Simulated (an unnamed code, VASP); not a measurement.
## One calculation of TiC, two programs

Contents of INCAR:

```
SYSTEM = TiC
PREC = Accurate
ENCUT = 520
EDIFF = 1E-7
ISMEAR = 0
SIGMA = 0.15
LREAL = .False.
LASPH = .True.
NELM = 80
ALGO = Normal
ISIF = 2
LWAVE = .False.
LCHARG = .False.
GGA = PE
NBANDS = 24
```

Contents of KPOINTS:

```
regular mesh
0
Gamma
  20 20 14
  0 0 0
```

The input POSCAR:

```
TiC
1.0
    0.0000000000     -2.1664615256     -2.1664615256
    0.0000000000      2.1664615256     -2.1664615256
    4.3329230512      0.0000000000      0.0000000000
Ti C
2 2
Direct
    0.5519279935      0.4480720065      0.5000000000
    0.9480720065      1.0519279935      0.0000000000
    0.4913738147      0.5086261853      0.0000000000
    0.0086261853     -0.0086261853      0.5000000000
```

Input for the unnamed code:

```yaml
crystal:
  lattice:
    - [0.0, -2.1664615256, -2.1664615256]
    - [0.0, 2.1664615256, -2.1664615256]
    - [4.3329230512, 0.0, 0.0]
  atoms:
    - { symbol: Ti, position: [0.5519279935, 0.4480720065, 0.5] }
    - { symbol: Ti, position: [0.9480720065, 1.0519279935, 0.0] }
    - { symbol: C, position: [0.4913738147, 0.5086261853, 0.0] }
    - { symbol: C, position: [0.0086261853, -0.0086261853, 0.5] }
basis:
  ecutwfc: 420
kpoints:
  mp_grid: { grid: [20, 20, 14] }
hamiltonian:
  xc: pbe
scf:
  occupations: { method: gaussian, width: 0.15 }
output:
  forces: true
  stress: true
  eigenvalues: true
```

Change from the starting cell: mode 4 (285.4 1/cm) frozen in, largest displacement +0.225 Å.

Alike in both runs: task single point; functional PBE; k mesh 20 × 20 × 14; occupations gaussian, width 0.15 eV; no spin polarisation.

|  | VASP | unnamed code |
| --- | --- | --- |
| version | VASP 6.6.1 | unnamed code |
| potentials or method | VASP PAW PBE potentials, release 64 (Ti_sv, C) | scalar-relativistic, plane waves, PAW |
| plane-wave cutoff (eV) | 520 | 420 |
| valence electrons in the cell | 32 | 32 |

|  | VASP | unnamed code | unnamed code less VASP |
| --- | --- | --- | --- |
| gap on the k mesh at the Fermi level (eV) | none | none | - |
| pressure (GPa) | 7.5 | 7.3 | -0.18 |
| traceless stress, the component that is largest in VASP (GPa) | -9.80 | -9.76 | +0.037 |
| rms of the force components (eV/Å) | 1.485 | 1.482 | -0.0038 |

Atom by atom the forces differ by 0.009 eV/Å (rms over components). A gap of «none» marks a metal or a gap that the smearing closes.

Time and hardware:

|  | unnamed code | VASP |
| --- | --- | --- |
| wall time | 11 s | not given |
| run on | 2 threads | 1 core |
| processor | Intel Xeon Platinum 8488C (Sapphire Rapids) | AMD EPYC 7R13 (Zen 3) |
| launch command | `dft run input.yaml --threads 2 --pin off --max-ram 5120MiB --backend cpu --events-out ev --progress --plain --runs-dir out` | `mpirun -np 1 vasp_std > vasp.out` |

Each time is that of a single run on a shared host, so it is rough. A run may also have computed things that aren't shown. The unnamed code was a development build. These times show the scale of the cost.
